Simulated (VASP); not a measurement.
# Ir (P4/mmm) in VASP: single point with PBE

Aim: the single point of Ir with PBE.

Everything below comes from runs of VASP 6.6.1. Logs are shortened: lines on timing, memory, paths and dates and some standing lists are left out, and cuts for length are marked.

## 1. The cell of the first run

The structure is tetragonal, space group P4/mmm (No. 123). Conventional cell: a = 2.467 Å, b = 2.467 Å, c = 2.570 Å, α = 90.00°, β = 90.00°, γ = 90.00°. Ir (site symmetry 4/mmm) has 6 Ir at 2.47 to 2.57 Å within 3.3 Å.

## 2. Single point, PBE (x and y stretched by -4 %, z held)

File INCAR:

```
SYSTEM = Ir
PREC = Accurate
ENCUT = 500
EDIFF = 1E-6
ISMEAR = -1
SIGMA = 0.05
LREAL = .False.
LASPH = .True.
NELM = 120
ALGO = Normal
ISIF = 2
LWAVE = .False.
LCHARG = .True.
GGA = PE
LELF = .True.
LVHAR = .True.
NBANDS = 10
GGA_COMPAT = .False.
```

File KPOINTS:

```
regular mesh
0
Gamma
  14 14 14
  0 0 0
```

File POSCAR:

```
Ir
1.0
    2.4673544290      0.0000000000      0.0000000000
    0.0000000000      2.4673544290      0.0000000000
    0.0000000000      0.0000000000      2.5701608635
Ir
1
Direct
    0.0000000000      0.0000000000      0.0000000000
```

Potentials or basis: VASP PAW PBE potentials, release 64 (Ir).

Launch:

```sh
cat potpaw_PBE.64/Ir/POTCAR > POTCAR
mpirun -np 1 vasp_std > vasp.out
```

OUTCAR:

```text
SYSTEM = Ir
   PREC = Accurate
   ENCUT = 500
   EDIFF = 1E-6
   ISMEAR = -1
   LREAL = .False.
   LASPH = .True.
   NELM = 120
   ISIF = 2
   GGA = PE

 ion  position               nearest neighbor table
   1  0.000  0.000  0.000-

  LATTYP: Found a simple tetragonal cell.
 ALAT       =     2.4673544290
 C/A-ratio  =     1.0416666666

  Lattice vectors:

 A1 = (   2.4673544290,   0.0000000000,   0.0000000000)
 A2 = (   0.0000000000,   2.4673544290,   0.0000000000)
 A3 = (   0.0000000000,   0.0000000000,   2.5701608635)

Analysis of symmetry for initial positions (statically):
=====================================================================
 Subroutine PRICEL returns:
 Original cell was already a primitive cell.

 Routine SETGRP: Setting up the symmetry group for a
 simple tetragonal supercell.

 Subroutine GETGRP returns: Found 16 space group operations
 (whereof 16 operations were pure point group operations)
 out of a pool of 16 trial point group operations.

The static configuration has the point symmetry D_4h.

Analysis of symmetry for dynamics (positions and initial velocities):
=====================================================================
 Subroutine PRICEL returns:
 Original cell was already a primitive cell.

 Routine SETGRP: Setting up the symmetry group for a
 simple tetragonal supercell.

 Subroutine GETGRP returns: Found 16 space group operations
 (whereof 16 operations were pure point group operations)
 out of a pool of 16 trial point group operations.

The dynamic configuration has the point symmetry D_4h.

 Subroutine INISYM returns: Found 16 space group operations
 (whereof 16 operations are pure point group operations),
 and found     1 'primitive' translations

----------------------------------------------------------------------------------------

                                     Primitive cell

  volume of cell :      15.6467

  direct lattice vectors                    reciprocal lattice vectors
     2.467354429  0.000000000  0.000000000     0.405292401  0.000000000  0.000000000
     0.000000000  2.467354429  0.000000000     0.000000000  0.405292401  0.000000000
     0.000000000  0.000000000  2.570160863     0.000000000  0.000000000  0.389080705

  length of vectors
     2.467354429  2.467354429  2.570160863     0.405292401  0.405292401  0.389080705

  position of ions in fractional coordinates (direct lattice)
[... 80 lines left out ...]
   NSW    =      0    number of steps for IOM
   IBRION =     -1    ionic relax: 0-MD 1-quasi-New 2-CG
   NFREE  =      0    steps in history (QN), initial steepest desc. (CG)
   ISIF   =      2    stress and relaxation
   ISYM   =      2    0-nonsym 1-usesym 2-fastsym
   POTIM  = 0.5000    time-step for ionic-motion
   TEBEG  =    0.0;   TEEND  =   0.0 temperature during run
   PSTRESS=    0.0 pullay stress
   NELECT =       9.0000    total number of electrons
   NUPDOWN=      -1.0000    fix difference up-down
   EMIN   =  10.00;   EMAX   =-10.00  energy-range for DOS
   EFERMI =   0.00;   METHOD = LEGACY
   ISMEAR =    -1;   SIGMA  =   0.05  broadening in eV -4-tet -1-fermi 0-gaus
   EFERMI_NEDOS =   21; number of points for ismear=-14 and -15
   IALGO  =     38    algorithm
   IMIX   =      4    mixing-type and parameters
     AMIX     =   0.40;   BMIX     =  1.00
     AMIX_MAG =   1.60;   BMIX_MAG =  1.00
  volume/ion in A,a.u.               =      15.65       105.59
  Fermi-wavevector in a.u.,A,eV,Ry     =   1.361490  2.572844 25.220517  1.853656
  Thomas-Fermi vector in A             =   2.488062
   LORBIT       =      0    0 simple, 1 ext, 2 COOP (PROOUT), +10 PAW based schemes
   GGA     = PE    functional components
   LHFCALC =     F    Hartree Fock is set to
   AEXX    =    0.0000 exact exchange contribution
   IVDW    =     0    specifies the selected vdW correction
   LEPSILON=     F    determine dielectric tensor
   LRPA    =     F    only Hartree local field effects (RPA)
 non-spin polarized calculation
  energy-cutoff  :      500.00
  volume of cell :       15.65
 maximum number of plane-waves:       411
 NGX is ok and might be reduce to    18
   NGX =  9   NGY =  9   NGZ =  9

 number of electron       8.9999999 magnetization

 Free energy of the ion-electron system (eV)
  ---------------------------------------------------
  ext. energy  EPLUGINS =         0.00000000
  ---------------------------------------------------
  free energy    TOTEN  =        -7.75142579 eV

  energy without entropy =       -7.74122314  energy(sigma->0) =       -7.74632447

 E-fermi :   8.6732     XC(G=0): -13.2174

 val. band max:        8.6600731936   @ k =   0.5000   0.0714   0.0000
 cond. band min:       8.6925102501   @ k =   0.2857   0.0000   0.2857
 fundamental gap:      0.0324370564
 Fermi energy:         8.6731511822

 k-point     1 :       0.0000    0.0000    0.0000
  band No.  band energies     occupation
      1      -1.1912      2.00000
      2       1.8151      2.00000
      3       2.1345      2.00000
      4      10.0313      0.00000
      5      10.0313      0.00000
      6      10.3789      0.00000
      7      23.5916      0.00000
      8      25.4098      0.00000
      9      25.4098      0.00000
     10      31.0273      0.00000
[... 287 lines left out ...]
 k-point    24 :       0.3571    0.2143    0.0000
  band No.  band energies     occupation
      1       2.5665      2.00000
      2       3.7729      2.00000
      3       5.2222      2.00000
      4       7.2622      2.00000
      5       8.5634      1.79955
      6       8.8658      0.04156
      7      17.8951      0.00000
      8      24.1898      0.00000
      9      27.5569      0.00000
     10      31.9167      0.00000

 [... further k-points ...]

------------------------ aborting loop because EDIFF is reached ----------------------------------------

  FORCE on cell =-STRESS in cart. coord.  units (eV):
  Direction    XX          YY          ZZ          XY          YZ          ZX
  --------------------------------------------------------------------------------------
  -------------------------------------------------------------------------------------
  Total        3.1850842      3.1850842      1.2313940      0.0000000      0.0000000      0.0000000
  in kB      326.1430446    326.1430446    126.0910390      0.0000000      0.0000000      0.0000000
  external PRESSURE =     259.4590427 kB  Pullay stress =       0.0000000 kB

 VOLUME and BASIS-vectors are now :
 -----------------------------------------------------------------------------
  energy-cutoff  :      500.00
  volume of cell :       15.65
      direct lattice vectors                 reciprocal lattice vectors
     2.467354429  0.000000000  0.000000000     0.405292401  0.000000000  0.000000000
     0.000000000  2.467354429  0.000000000     0.000000000  0.405292401  0.000000000
     0.000000000  0.000000000  2.570160863     0.000000000  0.000000000  0.389080705

 POSITION                                       TOTAL-FORCE (eV/Angst)
 -----------------------------------------------------------------------------------
      0.00000      0.00000      0.00000         0.000000      0.000000      0.000000
 -----------------------------------------------------------------------------------
    total drift:                               -0.000000      0.000000      0.000000

  FREE ENERGIE OF THE ION-ELECTRON SYSTEM (eV)
  ---------------------------------------------------
  free  energy   TOTEN  =        -7.7514257949 eV

  energy  without entropy=       -7.7412231383  energy(sigma->0) =       -7.74632447
```

OSZICAR:

```text
N       E                     dE             d eps       ncg     rms          rms(c)
DAV:   1     0.469278527050E+02    0.46928E+02   -0.42339E+03  5816   0.781E+02
DAV:   2    -0.719979830317E+01   -0.54128E+02   -0.51684E+02  5890   0.191E+02
DAV:   3    -0.811958562257E+01   -0.91979E+00   -0.91294E+00  6932   0.302E+01
DAV:   4    -0.812796384908E+01   -0.83782E-02   -0.83760E-02  6686   0.267E+00
DAV:   5    -0.812813413033E+01   -0.17028E-03   -0.17028E-03  6712   0.361E-01    0.138E+01
DAV:   6    -0.781131354925E+01    0.31682E+00   -0.59835E-01  6766   0.899E+00    0.621E+00
DAV:   7    -0.775639317309E+01    0.54920E-01   -0.15737E-01  7720   0.414E+00    0.161E+00
DAV:   8    -0.775327139048E+01    0.31218E-02   -0.97214E-03  6392   0.142E+00    0.996E-01
DAV:   9    -0.775142533112E+01    0.18461E-02   -0.78688E-04  6398   0.411E-01    0.346E-02
DAV:  10    -0.775142651059E+01   -0.11795E-05   -0.56481E-06  6988   0.250E-02    0.786E-03
DAV:  11    -0.775142579492E+01    0.71567E-06   -0.14404E-07  3608   0.363E-03
   1 F= -.77514258E+01 E0= -.77463245E+01  d E =-.102027E-01
```

Run time: 23 s. Hardware: 1 thread of Intel Xeon (Emerald Rapids), shared host; peak memory 0.16 GiB.

Results:

* Free energy: -7.7514 eV
* Pressure: 25.9 GPa
* Band gap on the k mesh: zero (an odd number of electrons rules out a gap without spin polarisation)

Caveat: the cell differs from its parent crystal (x and y stretched by -4 %, z held); the stress differs along the axes, from 13 to 33 GPa; spin-orbit coupling is left out, which moves the levels of the heavy elements.

The gap in the log of VASP goes by the Fermi energy; the results here count the filled bands.